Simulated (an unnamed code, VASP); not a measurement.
Two plane-wave programs on TiSeF2

INCAR

```
PREC     = Accurate       # precision mode
ENCUT    = 600            # plane-wave cutoff, eV
EDIFF    = 1E-6           # SCF threshold, eV
ISMEAR   = 0              # smearing method
SIGMA    = 0.02           # smearing width, eV
LREAL    = False          # projectors in reciprocal space
LASPH    = True           # aspherical terms in the spheres
NELM     = 60             # most SCF steps
ALGO     = Normal         # electronic algorithm
ISIF     = 3              # what is computed and relaxed
LWAVE    = False          # write WAVECAR
LCHARG   = False          # write CHGCAR
GGA      = PE             # functional
IBRION   = 2              # ionic algorithm
NSW      = 100            # ionic steps
EDIFFG   = -0.01          # ionic threshold
```

Contents of KPOINTS:

```
Automatic mesh
0
Gamma
  8 8 6
```

File POSCAR:

```
TiSeF2
1.0
    3.8844726942      0.0000000000      0.0000000000
    0.0000000000      3.8844726942      0.0000000000
    0.0000000000      0.0000000000      5.3135609878
Ti Se F
1 1 2
Direct
    0.5000000000      0.5000000000      0.9501326101
    0.5000000000      0.5000000000      0.5299346124
    0.5000000000      0.0000000000      0.0099648191
    0.0000000000      0.5000000000      0.0099648191
```

Input for the unnamed code:

```yaml
crystal:
  lattice:
    - [3.8844726942, 0.0, 0.0]
    - [0.0, 3.8844726942, 0.0]
    - [0.0, 0.0, 5.3135609878]
  atoms:
    - { symbol: Ti, position: [0.5, 0.5, 0.9501326101] }
    - { symbol: Se, position: [0.5, 0.5, 0.5299346124] }
    - { symbol: F, position: [0.5, 0.0, 0.0099648191] }
    - { symbol: F, position: [0.0, 0.5, 0.0099648191] }
basis:
  ecutwfc: 420
kpoints:
  mp_grid: { grid: [8, 8, 6] }
hamiltonian:
  xc: pbe
scf:
  occupations: { method: gaussian, width: 0.02 }
output:
  forces: true
  stress: true
  eigenvalues: true
relax:
  adjacent_minimum: "off"
  f_tol: 0.01
  max_steps: 80
  cell: { stress_tol: 0.05 }
```

Change from the starting cell: the structure that the rattled cell fell into.

Alike in both runs: task relaxation of cell and atoms; functional PBE; k mesh 8 × 8 × 6; occupations gaussian, width 0.02 eV; no spin polarisation.

|  | VASP | unnamed code |
| --- | --- | --- |
| version | VASP 6.6.1 | unnamed code |
| potentials or method | VASP PAW PBE potentials, release 64 (Ti_sv, Se, F) | scalar-relativistic, plane waves, PAW |
| plane-wave cutoff (eV) | 600 | 420 |
| valence electrons in the cell | 32 | 42 |

|  | VASP | unnamed code | unnamed code less VASP |
| --- | --- | --- | --- |
| gap on the k mesh at the Fermi level, each at its own relaxed structure (eV) | 0.82 | 0.84 | +0.013 |
| relaxed volume (Å³/atom) | 20.06 | 20.06 | 0.000 |
| relaxed length of the cell vector where the two differ most in proportion (Å) | 5.300 | 5.316 | +0.0168 |

VASP's potentials hold 32 valence electrons a cell and the unnamed code's 42, so a difference there can come from the potentials and not from the codes.

Run times:

|  | unnamed code | VASP |
| --- | --- | --- |
| wall time | 24 s | not given |
| run on | 1 thread | 1 core |
| processor | Intel Xeon Platinum 8488C (Sapphire Rapids) | Intel Xeon Platinum 8488C (Sapphire Rapids) |
| launch command | `dft run input.yaml --threads 1 --pin off --max-ram 2560MiB --backend cpu --events-out ev --progress --plain --runs-dir out` | `mpirun -np 1 vasp_std > vasp.out` |

Each time is that of a single run on a shared host, so it is rough. The unnamed code's time covers its whole relaxation, of 3 steps. The unnamed code was a development build.
